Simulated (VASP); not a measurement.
# Ir (a cell with a defect) in VASP: further runs

The runs below take Ir (a cell with a defect) through single point, with PBE.

All numbers are computed with VASP 6.6.1; they aren't measurements. Logs are shortened: lines on timing, memory, paths and dates and some standing lists are left out, and cuts for length are marked.

## (1) The cell of the first run

The cell holds a defect, 35 atoms: a = 8.210 Å, b = 8.210 Å, c = 10.946 Å, α = 60.00°, β = 60.00°, γ = 60.00°.

## (2) Single point, PBE

File INCAR:

```
SYSTEM = Ir
ALGO = Normal
EDIFF = 1E-6
ENCUT = 400
GGA = PE
GGA_COMPAT = .FALSE.
ISIF = 2
ISMEAR = 1
LASPH = .TRUE.
LCHARG = .FALSE.
LREAL = Auto
LWAVE = .FALSE.
NBANDS = 180
NELM = 120
PREC = Accurate
SIGMA = 0.1
```

File KPOINTS:

```
k-points
0
G
  1 1 1
  0 0 0
```

File POSCAR:

```
Ir
1.0
    0.0000000000      5.8050291800      5.8050291800
    5.8050291800      0.0000000000      5.8050291800
    7.7400389100      7.7400389100      0.0000000000
Ir
35
Direct
   -0.0244029827      0.0244209406      0.0115243662
    0.0432733316     -0.0422842544      0.2452390335
   -0.3789729665      0.3695355900      0.4899249875
    0.0216051087     -0.0088661738      0.7516514486
    0.0166160232      0.2979390173      0.0363489842
   -0.0152522380      0.2557137236      0.3186616194
   -0.0149740522      0.3077350813      0.5373232416
   -0.0082973693      0.3565224399      0.7734955552
   -0.0091801639      0.6556566066     -0.0252479471
   -0.0081059876      0.6758522970      0.2275363330
    0.0229366957      0.6318347201      0.4852760708
   -0.0363403101      0.7319896070      0.7091639452
    0.3294706726     -0.0090260388     -0.0300773749
    0.3402573831      0.0023290680      0.2324038353
    0.3448536830     -0.0005855612      0.4897896104
    0.3990920350      0.0049601054      0.7015397231
    0.3155375444      0.3537164844      0.0002902277
    0.3713434079      0.2908625704      0.2363404058
    0.3348323851      0.3199556867      0.4804326468
    0.3256465661      0.3309582830      0.7390302920
    0.3410608534      0.6351174782      0.0358890152
    0.3538674314      0.6572097599      0.2721298490
    0.3005640624      0.6891693453      0.5281408250
    0.3260028841      0.6909178147      0.7752108150
    0.6880771543     -0.0197376185      0.0200821726
    0.6912316427     -0.0060157413      0.2808051772
    0.7622592258     -0.0027049539      0.5053459811
    0.6604342216      0.0361067770      0.7690113815
    0.6587912288      0.3384722502     -0.0267006607
    0.6577341264      0.3513562992      0.2329109574
    0.6340046267      0.3718581746      0.7340547969
    0.6480723236      0.6906160794     -0.0071544895
    0.7009538957      0.6419529306      0.2345299906
    0.6551874006      0.6674801848      0.4843836505
    0.6782641222      0.6635184588      0.7296489929
```

Potentials or basis: VASP PAW PBE potentials, release 64 (Ir).

Started as:

```sh
$ cat potpaw_PBE.64/Ir/POTCAR > POTCAR
$ mpirun -np 1 vasp_gam > vasp.out
```

OUTCAR:

```text
SYSTEM = Ir
   EDIFF = 1E-6
   ENCUT = 400
   GGA = PE
   ISIF = 2
   ISMEAR = 1
   LASPH = .TRUE.
   LREAL = Auto
   NELM = 120
   PREC = Accurate

 ion  position               nearest neighbor table
   1  0.976  0.024  0.012-  25 2.51   5 2.59  13 2.59   2 2.62  29 2.62  10 2.64   8 2.67  26 2.68
                             4 2.81  21 3.11   9 3.18
   2  0.043  0.958  0.245-  22 2.53   5 2.57  14 2.57  26 2.59   1 2.62  11 2.66  10 2.66  27 2.67
                             6 2.70  13 2.72  30 3.20
   3  0.621  0.370  0.490-  34 2.57  33 2.57   6 2.58  20 2.59  27 2.62  19 2.63  23 2.66  31 2.74
                            30 2.75  28 2.94   7 3.04  22 3.24
   4  0.022  0.991  0.752-   7 2.49  24 2.50   9 2.64  12 2.68  28 2.72  15 2.76   1 2.81  25 2.84
                            16 2.92   8 3.01  31 3.16
   5  0.017  0.298  0.036-  17 2.52   2 2.57   9 2.58   1 2.59  30 2.61  13 2.64   8 2.77   6 2.82
                            20 2.94  32 3.15  29 3.17  14 3.41
   6  0.985  0.256  0.319-   3 2.58  14 2.62   7 2.63   2 2.70  27 2.80   5 2.82  33 2.86  30 2.89
                            18 2.96  10 3.10  17 3.18
   7  0.985  0.308  0.537-   4 2.49  31 2.57  11 2.58   6 2.63  19 2.66  15 2.78   8 2.84  34 2.87
                             3 3.04  10 3.22  18 3.24
   8  0.992  0.357  0.773-  20 2.48  29 2.53  35 2.60   1 2.67  12 2.71   5 2.77  11 2.79   7 2.84
                             4 3.01  19 3.07  31 3.11  16 3.18
   9  0.991  0.656  0.975-  24 2.57   5 2.58  32 2.59  17 2.60  33 2.63   4 2.64  25 2.64  12 2.75
                            10 2.86  21 3.17   1 3.18
  10  0.992  0.676  0.228-  33 2.50  21 2.54  26 2.63   1 2.64   2 2.66  11 2.79  34 2.79   9 2.86
                             6 3.10  18 3.14  22 3.16   7 3.22  25 3.37
  11  0.023  0.632  0.485-  19 2.56  22 2.57   7 2.58   2 2.66  12 2.71  27 2.72  35 2.76  10 2.79
                             8 2.79  23 2.83  34 2.89
  12  0.964  0.732  0.709-  23 2.44  35 2.55  28 2.58   4 2.68   8 2.71  11 2.71   9 2.75  27 2.77
                            32 2.87  20 3.14  24 3.22
  13  0.329  0.991  0.970-  32 2.56  28 2.56   1 2.59  21 2.60   5 2.64  16 2.65  20 2.67   2 2.72
                            14 2.97  22 3.09  17 3.10  25 3.21
  14  0.340  0.002  0.232-  18 2.53   2 2.57  22 2.59  25 2.62   6 2.62  17 2.72  15 2.82  23 2.94
                            33 2.96  13 2.97  26 3.14   5 3.41
  15  0.345  0.999  0.490-  19 2.54  23 2.55  16 2.59  18 2.60  26 2.61  34 2.64   4 2.76   7 2.78
                            14 2.82  24 2.86
  16  0.399  0.005  0.702-  19 2.55  35 2.57  24 2.58  15 2.59  20 2.63  13 2.65  27 2.66  28 2.75
                             4 2.92   8 3.18  21 3.38
  17  0.316  0.354  0.000-   5 2.52  18 2.60   9 2.60  29 2.63  24 2.64  21 2.65  14 2.72  31 2.77
                            20 2.92  25 3.07  13 3.10   6 3.18
  18  0.371  0.291  0.236-  14 2.53  21 2.55  15 2.60  26 2.60  17 2.60  30 2.61  29 2.65  19 2.66
                             6 2.96  10 3.14  22 3.15   7 3.24
  19  0.335  0.320  0.480-  15 2.54  16 2.55  11 2.56  22 2.58   3 2.63  18 2.66   7 2.66  30 2.69
                            20 2.84   8 3.07  23 3.18  27 3.22
  20  0.326  0.331  0.739-   8 2.48   3 2.59  16 2.63  28 2.64  23 2.66  13 2.67  31 2.69  19 2.84
                            17 2.92   5 2.94  12 3.14  24 3.17
  21  0.341  0.635  0.036-  10 2.54  18 2.55  32 2.56  29 2.59  13 2.60  17 2.65  24 2.71  22 2.74
                            35 3.09   1 3.11   9 3.17  30 3.37  16 3.38
  22  0.354  0.657  0.272-   2 2.53  30 2.54  11 2.57  19 2.58  14 2.59  33 2.61  21 2.74  23 2.74
                            32 2.77  13 3.09  18 3.15  10 3.16   3 3.24
  23  0.301  0.689  0.528-  12 2.44  15 2.55  34 2.63   3 2.66  20 2.66  22 2.74  24 2.82  11 2.83
                            14 2.94  19 3.18  33 3.27
  24  0.326  0.691  0.775-   4 2.50   9 2.57  16 2.58  35 2.58  31 2.62  17 2.64  21 2.71  23 2.82
[... 9 lines left out ...]
  29  0.659  0.338  0.973-   8 2.53  21 2.59  31 2.59  25 2.62   1 2.62  17 2.63  18 2.65  35 2.67
                            30 2.89  32 2.96  26 3.17   5 3.17
  30  0.658  0.351  0.233-  22 2.54  33 2.59  26 2.60   5 2.61  18 2.61  19 2.69  32 2.71   3 2.75
                            29 2.89   6 2.89  27 3.08   2 3.20  21 3.37
  31  0.634  0.372  0.734-  28 2.49  35 2.57   7 2.57  34 2.59  29 2.59  24 2.62  20 2.69   3 2.74
                            17 2.77   8 3.11   4 3.16  25 3.20
  32  0.648  0.691  0.993-  21 2.56  13 2.56   9 2.59  28 2.67  33 2.70  30 2.71  25 2.73  22 2.77
                            12 2.87  35 2.88  29 2.96   5 3.15
  33  0.701  0.642  0.235-  10 2.50   3 2.57  25 2.58  30 2.59  22 2.61   9 2.63  34 2.67  32 2.70
                             6 2.86  14 2.96  26 3.13  23 3.27
  34  0.655  0.667  0.484-  26 2.53   3 2.57  31 2.59  23 2.63  15 2.64  33 2.67  35 2.77  10 2.79
                             7 2.87  11 2.89  24 2.99  27 3.37
  35  0.678  0.664  0.730-  12 2.55  31 2.57  16 2.57  24 2.58   8 2.60  29 2.67  27 2.74  11 2.76
                            34 2.77  32 2.88  21 3.09  28 3.22

  LATTYP: Found a base centered monoclinic cell.
 ALAT       =    14.2193594330
 B/A-ratio  =     0.5773502692
 C/A-ratio  =     0.7698003593
 COS(beta)  =    -0.5773502692

  Lattice vectors:

 A1 = (  -0.0000000000,  -5.8050291800,  -5.8050291800)
 A2 = (  -5.8050291800,   0.0000000000,  -5.8050291800)
 A3 = (   7.7400389100,   7.7400389100,   0.0000000000)

Analysis of symmetry for initial positions (statically):
[... 135 lines left out ...]
  Length of vectors
     0.149185366  0.149185366  0.111889025

  Shift w.r.t. Gamma in fractional coordinates (k-lattice)
     0.000000000  0.000000000  0.000000000

 Subroutine IBZKPT returns following result:
 ===========================================

 Found      1 irreducible k-points:

 Following reciprocal coordinates:
            Coordinates               Weight
  0.000000  0.000000  0.000000      1.000000
   k-points           NKPTS =      1   k-points in BZ     NKDIM =      1   number of bands    NBANDS=    180
   number of dos      NEDOS =    301   number of ions     NIONS =     35
   total plane-waves  NPLWV = 209952
   dimension x,y,z NGX =    54 NGY =   54 NGZ =   72
   dimension x,y,z NGXF=   108 NGYF=  108 NGZF=  144
   ions per type =              35
   NGX,Y,Z   is equivalent  to a cutoff of  10.94, 10.94, 10.94 a.u.
   NGXF,Y,Z  is equivalent  to a cutoff of  21.87, 21.87, 21.87 a.u.
 SYSTEM =  Ir
   PREC   = accura    normal or accurate (medium, high low for compatibility)
   ISTART =      0    job   : 0-new  1-cont  2-samecut
   ICHARG =      2    charge: 1-file 2-atom 10-const
   ISPIN  =      1    spin polarized calculation?
   LNONCOLLINEAR =      F non collinear calculations
   LSORBIT =      F    spin-orbit coupling
   LASPH  =      T    aspherical Exc in radial PAW
   ENCUT  =  400.0 eV  29.40 Ry    5.42 a.u.  13.39 13.39 17.85*2*pi/ulx,y,z
   NELM   =    120;   NELMIN=  2; NELMDL= -5     # of ELM steps
   EDIFF  = 0.1E-05   stopping-criterion for ELM
   LREAL  =      T    real-space projection
   EDIFFG = 0.1E-04   stopping-criterion for IOM
   NSW    =      0    number of steps for IOM
   IBRION =     -1    ionic relax: 0-MD 1-quasi-New 2-CG
   NFREE  =      0    steps in history (QN), initial steepest desc. (CG)
   ISIF   =      2    stress and relaxation
   ISYM   =      2    0-nonsym 1-usesym 2-fastsym
   POTIM  = 0.5000    time-step for ionic-motion
   TEBEG  =    0.0;   TEEND  =   0.0 temperature during run
   PSTRESS=    0.0 pullay stress
   NELECT =     315.0000    total number of electrons
   NUPDOWN=      -1.0000    fix difference up-down
   EMIN   =  10.00;   EMAX   =-10.00  energy-range for DOS
   EFERMI =   0.00;   METHOD = LEGACY
   ISMEAR =     1;   SIGMA  =   0.10  broadening in eV -4-tet -1-fermi 0-gaus
   EFERMI_NEDOS =   21; number of points for ismear=-14 and -15
   IALGO  =     38    algorithm
   IMIX   =      4    mixing-type and parameters
     AMIX     =   0.40;   BMIX     =  1.00
     AMIX_MAG =   1.60;   BMIX_MAG =  1.00
  volume/ion in A,a.u.               =      14.90       100.58
  Fermi-wavevector in a.u.,A,eV,Ry     =   1.383729  2.614869 26.051154  1.914706
  Thomas-Fermi vector in A             =   2.508300
   LORBIT       =      0    0 simple, 1 ext, 2 COOP (PROOUT), +10 PAW based schemes
   GGA     = PE    functional components
   LHFCALC =     F    Hartree Fock is set to
   AEXX    =    0.0000 exact exchange contribution
   IVDW    =     0    specifies the selected vdW correction
   LEPSILON=     F    determine dielectric tensor
   LRPA    =     F    only Hartree local field effects (RPA)
 non-spin polarized calculation
 Methfessel and Paxton  Order N= 1 SIGMA  =   0.10
  energy-cutoff  :      400.00
  volume of cell :      521.65
 maximum number of plane-waves:      4731
 NGX is ok and might be reduce to    54

 number of electron     315.0000005 magnetization

 Free energy of the ion-electron system (eV)
  ---------------------------------------------------
  ext. energy  EPLUGINS =         0.00000000
  ---------------------------------------------------
  free energy    TOTEN  =      -297.93184621 eV

  energy without entropy =     -297.94114161  energy(sigma->0) =     -297.93494467

 E-fermi :   9.4021     XC(G=0): -13.6133

 val. band max:        9.4006356049   @ k =   0.0000   0.0000   0.0000
 cond. band min:       9.4939530699   @ k =   0.0000   0.0000   0.0000
 fundamental gap:      0.0933174650
 Fermi energy:         9.4021431402

 k-point     1 :       0.0000    0.0000    0.0000
  band No.  band energies     occupation
      1      -1.1099      2.00000
      2       0.9271      2.00000
      3       1.0719      2.00000
      4       1.4371      2.00000
      5       1.5619      2.00000
      6       1.6609      2.00000
[... 161 lines left out ...]
    168       9.9427     -0.00000
    169       9.9779     -0.00000
 [bands above 169 left out]

------------------------ aborting loop because EDIFF is reached ----------------------------------------

  FORCE on cell =-STRESS in cart. coord.  units (eV):
  Direction    XX          YY          ZZ          XY          YZ          ZX
  --------------------------------------------------------------------------------------
  -------------------------------------------------------------------------------------
  Total       26.7502728     40.4101038     55.2674908    -27.1768140     16.7681494     19.3163586
  in kB       82.1593215    124.1133777    169.7455416    -83.4693767     51.5007747     59.3272049
  external PRESSURE =     125.3394136 kB  Pullay stress =       0.0000000 kB

 VOLUME and BASIS-vectors are now :
 -----------------------------------------------------------------------------
  energy-cutoff  :      400.00
  volume of cell :      521.65
      direct lattice vectors                 reciprocal lattice vectors
     0.000000000  5.805029180  5.805029180    -0.086132211  0.086132211  0.086132211
     5.805029180  0.000000000  5.805029180     0.086132211 -0.086132211  0.086132211
     7.740038910  7.740038910  0.000000000     0.064599158  0.064599158 -0.064599158

 POSITION                                       TOTAL-FORCE (eV/Angst)
 -----------------------------------------------------------------------------------
      0.23096      5.75257      5.80513        -0.029041     -0.016483      0.003841
      7.45773      2.14936      5.81077         0.004941      0.018359     -0.014750
      5.93720      7.39712      5.75024        -0.015170      0.004689     -0.011319
     11.57137      5.94323      5.87898        -0.004908     -0.013528      0.007232
      2.01089      0.37780      1.82600         0.026136     -0.008769      0.023255
      3.95088      8.18294      7.20092         0.007355      0.026856      0.006103
[... 27 lines left out ...]
      7.62389      7.55253      7.67812         0.012041     -0.004148      0.018345
      9.49926      9.58485      7.78909         0.008033     -0.006600      0.011046
 -----------------------------------------------------------------------------------
    total drift:                               -0.001543     -0.004728     -0.002799

  FREE ENERGIE OF THE ION-ELECTRON SYSTEM (eV)
  ---------------------------------------------------
  free  energy   TOTEN  =      -297.9318462051 eV

  energy  without entropy=     -297.9411416138  energy(sigma->0) =     -297.93494467
```

Wall time 5.6 min (1 thread of Intel Xeon (Emerald Rapids), shared host); peak memory 0.48 GiB.

Results:

| Item | Value |
| --- | --- |
| Free energy | -297.9318 eV |
| Pressure | 12.5 GPa |
| Largest force | 0.036 eV/Å |
| Band gap on the k mesh | zero (an odd number of electrons rules out a gap without spin polarisation) |

Forces on the atoms (eV/Å):
```
Ir  -0.029 -0.016  0.004
Ir   0.005  0.018 -0.015
Ir  -0.015  0.005 -0.011
Ir  -0.005 -0.014  0.007
Ir   0.026 -0.009  0.023
Ir   0.007  0.027  0.006
Ir  -0.008 -0.002 -0.015
Ir  -0.018  0.013  0.006
Ir  -0.014  0.006 -0.014
Ir  -0.003  0.008  0.001
Ir   0.016 -0.017 -0.012
Ir  -0.004  0.003  0.026
Ir   0.008  0.001 -0.014
Ir   0.000 -0.005  0.006
Ir  -0.011  0.003 -0.034
Ir   0.012  0.003 -0.006
Ir  -0.002 -0.014 -0.019
Ir   0.025 -0.017 -0.014
Ir  -0.003 -0.005 -0.011
Ir   0.020 -0.006  0.000
Ir   0.006 -0.015  0.003
Ir   0.007  0.001  0.018
Ir   0.020 -0.006 -0.001
Ir  -0.003 -0.008  0.001
Ir   0.008 -0.003 -0.008
Ir   0.011  0.005  0.006
Ir  -0.007  0.000  0.010
Ir  -0.001  0.018  0.022
Ir  -0.009  0.012  0.004
Ir  -0.022  0.009 -0.003
Ir  -0.024  0.012  0.004
Ir  -0.009  0.002 -0.010
Ir  -0.004  0.000  0.009
Ir   0.012 -0.004  0.018
Ir   0.008 -0.007  0.011
```

Caveat: the k points lie up to 0.94 Å⁻¹ apart, too coarse for converged energies and pressures of a metal; spin-orbit coupling is left out, which moves the levels of the heavy elements.

## (3) Single point, PBE

File INCAR:

```
ALGO     = Normal         # electronic algorithm
EDIFF    = 1E-6           # SCF threshold, eV
ENCUT    = 400            # plane-wave cutoff, eV
GGA      = PE             # functional
GGA_COMPAT= False        
ISIF     = 2              # what is computed and relaxed
ISMEAR   = 1              # smearing method
LASPH    = True           # aspherical terms in the spheres
LCHARG   = True           # write CHGCAR
LELF     = True           # ELF
LREAL    = Auto         
LVHAR    = True         
LWAVE    = False          # write WAVECAR
NBANDS   = 180            # bands
NELM     = 120            # most SCF steps
PREC     = Accurate       # precision mode
SIGMA    = 0.1            # smearing width, eV
```

File KPOINTS:

```
k-points
0
Gamma
  1 1 1
```

File POSCAR:

```
Ir
1.0
    0.0000000000      5.8050291800      5.8050291800
    5.8050291800      0.0000000000      5.8050291800
    7.7400389100      7.7400389100      0.0000000000
Ir
35
Direct
   -0.0322901047      0.0276189826      0.0114198392
    0.0135709912     -0.0321054372      0.2568633082
   -0.0139333494      0.0191191976      0.4979016959
    0.0141926074     -0.0245798075      0.7438095037
    0.0109080416      0.3057174124      0.0289762755
    0.0026804344      0.3384398147      0.2750822089
    0.0276562779      0.3069012135      0.5251665460
   -0.0062622424      0.3457130770      0.7772827204
   -0.0152226625      0.6606886686     -0.0213905901
   -0.0293646241      0.6941290690      0.2276141658
   -0.0190145470      0.6535357330      0.4848911024
   -0.0240172781      0.6935372545      0.7268106873
    0.3211309439     -0.0081595628     -0.0265855899
    0.3168003025      0.0260241586      0.2184416667
    0.3239100858     -0.0180239404      0.4794510135
    0.3087505583      0.0382957593      0.7141489939
    0.3018379315      0.3638164313      0.0079688230
    0.3446610582      0.3079084436      0.2558738429
    0.3735619465      0.3402558262      0.4896276419
    0.3403884698      0.3106644160      0.7501508801
    0.3370021820      0.6405372626      0.0305672236
    0.3350673080      0.6678740760      0.2750435140
    0.3415828652      0.6375812051      0.5265187355
    0.3330480244      0.6838405763      0.7702128593
    0.6731337395     -0.0265855683      0.0284042500
    0.6679125771      0.0128204351      0.2726295080
    0.6712202263     -0.0058116848      0.5240906470
    0.6696336710      0.0265853961      0.7619288570
    0.6481448901      0.3258099040     -0.0215600983
    0.6503744224      0.3637066128      0.2169049173
    0.6404631889      0.3673513834      0.7211361034
    0.6424972872      0.6960711781     -0.0032304101
    0.6790621335      0.6302572109      0.2528860026
    0.6447977063      0.6955058062      0.5019071022
    0.6780044299      0.6497508252      0.7451566545
```

Potentials or basis: VASP PAW PBE potentials, release 64 (Ir).

Started as:

```sh
$ cat potpaw_PBE.64/Ir/POTCAR > POTCAR
$ mpirun -np 1 vasp_gam > vasp.out
```

Wall time 7.6 min (1 thread of Intel Xeon 8481C, shared host); peak memory 0.48 GiB.

The run converged. Its results:

| Property | Result |
| --- | --- |
| Free energy | -297.9013 eV |
| Pressure | 13.9 GPa |
| Largest force | 0.501 eV/Å |
| Band gap on the k mesh | zero (an odd number of electrons rules out a gap without spin polarisation) |

Forces in eV/Å, atoms in the order of the input:
```
Ir  -0.005  0.024 -0.003
Ir   0.069  0.010  0.028
Ir   0.331 -0.374 -0.042
Ir   0.009  0.081 -0.039
Ir   0.037  0.010  0.012
Ir   0.011 -0.027  0.036
Ir   0.009 -0.047 -0.104
Ir  -0.052  0.034  0.030
Ir  -0.080 -0.046  0.117
Ir  -0.043  0.009  0.073
Ir  -0.153  0.040  0.036
Ir  -0.085 -0.102  0.046
Ir   0.016  0.056 -0.020
Ir   0.017  0.030  0.010
Ir  -0.029 -0.062 -0.058
Ir   0.085 -0.039 -0.119
Ir  -0.051  0.020  0.003
Ir   0.053 -0.006  0.030
Ir   0.022 -0.011 -0.073
Ir  -0.012  0.082  0.027
Ir  -0.007 -0.024  0.048
Ir   0.044  0.036  0.028
Ir  -0.029  0.085 -0.018
Ir  -0.118  0.063  0.058
Ir   0.052  0.032 -0.028
Ir   0.020 -0.004  0.032
Ir   0.018 -0.001 -0.215
Ir  -0.048  0.064 -0.072
Ir  -0.029  0.017  0.013
Ir   0.030  0.093 -0.004
Ir  -0.063 -0.132 -0.039
Ir  -0.007  0.063 -0.027
Ir   0.003 -0.021  0.109
Ir   0.004 -0.001  0.045
Ir  -0.019  0.047  0.077
```

Stress tensor (GPa, compression positive):
```
 3.00 -5.98 10.17
-5.98 18.12  5.09
10.17  5.09 20.62
```

Levels at points of the mesh, in eV from the Fermi level:
| k point | band 156 | band 157 | band 158 | band 159 | band 160 | band 161 |
| --- | --- | --- | --- | --- | --- | --- |
| (0.00, 0.00, 0.00) | -0.28 | -0.08 | 0.00 | 0.06 | 0.09 | 0.12 |

Caveat: the k points lie up to 0.94 Å⁻¹ apart, too coarse for converged energies and pressures of a metal; spin-orbit coupling is left out, which moves the levels of the heavy elements.

[end of part 1 of 2]

The gap in the log of VASP goes by the Fermi energy; the results here count the filled bands.